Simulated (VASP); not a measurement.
Zr4HS8: single point with LDA

System: Zr4HS8, a slab with vacuum.

```
Zr S H
1.0
     7.36000    0.00000    0.00000
    -3.68000    6.37395    0.00000
     0.00000    0.00000   15.90000
Zr S H
4 8 1
Direct
  0.02316 0.01225 0.14279
  0.02747 0.52753 0.14829
  0.50721 0.00758 0.14879
  0.52079 0.51511 0.14982
  0.34394 0.17908 0.23770
  0.18475 0.35387 0.06104
  0.35211 0.68270 0.24009
  0.18410 0.85227 0.05464
  0.84081 0.19555 0.24730
  0.68724 0.34760 0.06268
  0.85627 0.69122 0.23763
  0.68155 0.85092 0.06139
  0.94131 0.09724 0.28269
```

- Program: VASP 6.6.1
- Task: single point
- Functional: LDA
- Potentials or basis: VASP PAW LDA potentials, release 64 (Zr_sv, S, H)
- Cutoff: 400 eV
- k mesh: 2 × 2 × 1
- Occupations: gaussian, width 0.05 eV
- Spin: collinear spin, zero start
- Starting moments: [0.0, 0.0, 0.0, 0.0, 0.0, 0.0, 0.0, 0.0, 0.0, 0.0, 0.0, 0.0, 0.0] μB

```yaml
Largest_force: 0.080 eV/Å
Net_moment: 0.00 μB per cell
Valence_electrons_inside_the_program's_atomic_spheres: Zr 9.72, 9.70, 9.68 (each value once); S 3.75, 3.76 (each value once); H 0.54
```

Forces on the atoms (eV/Å):
```
Zr  -0.013  0.004  0.005
Zr   0.009  0.019  0.004
Zr  -0.001 -0.004 -0.001
Zr  -0.005 -0.004  0.004
S    0.001  0.007  0.019
S   -0.001  0.001 -0.010
S   -0.005  0.000  0.014
S    0.010 -0.014 -0.023
S    0.055 -0.036  0.046
S    0.003 -0.002 -0.025
S    0.000  0.003  0.017
S   -0.001 -0.003 -0.023
H   -0.051  0.028 -0.027
```

Levels at points of the mesh, in eV from the Fermi level:
Spin up:
| k point | band 45 | band 46 | band 47 | band 48 | band 49 | band 50 | band 51 | band 52 |
| --- | --- | --- | --- | --- | --- | --- | --- | --- |
| (0.00, 0.00, 0.00) | -2.12 | -2.03 | -1.35 | -1.25 | -0.18 | -0.07 | 0.07 | 0.47 |
| (0.50, 0.00, 0.00) | -2.08 | -2.01 | -1.77 | -1.58 | 0.14 | 0.39 | 0.93 | 1.01 |
| (0.00, 0.50, 0.00) | -2.09 | -2.00 | -1.77 | -1.58 | 0.14 | 0.39 | 0.93 | 1.01 |
| (0.50, 0.50, 0.00) | -2.09 | -1.98 | -1.87 | -1.58 | 0.10 | 0.39 | 0.97 | 1.02 |
Spin down:
| k point | band 46 | band 47 | band 48 | band 49 | band 50 | band 51 |
| --- | --- | --- | --- | --- | --- | --- |
| (0.00, 0.00, 0.00) | -2.03 | -1.35 | -1.25 | -0.18 | -0.07 | 0.07 |
| (0.50, 0.00, 0.00) | -2.01 | -1.77 | -1.58 | 0.14 | 0.39 | 0.93 |
| (0.00, 0.50, 0.00) | -2.00 | -1.77 | -1.58 | 0.14 | 0.39 | 0.93 |
| (0.50, 0.50, 0.00) | -1.98 | -1.87 | -1.58 | 0.10 | 0.39 | 0.97 |

Run time: 10 min on 1 thread of Oxide Virtual Turin-like Processor, on a shared host, peak memory 0.53 GiB.

Caveat: the k points lie up to 0.49 Å⁻¹ apart; there is no dipole correction, which matters where the two faces differ; no moment was typed at the start, so none could form.
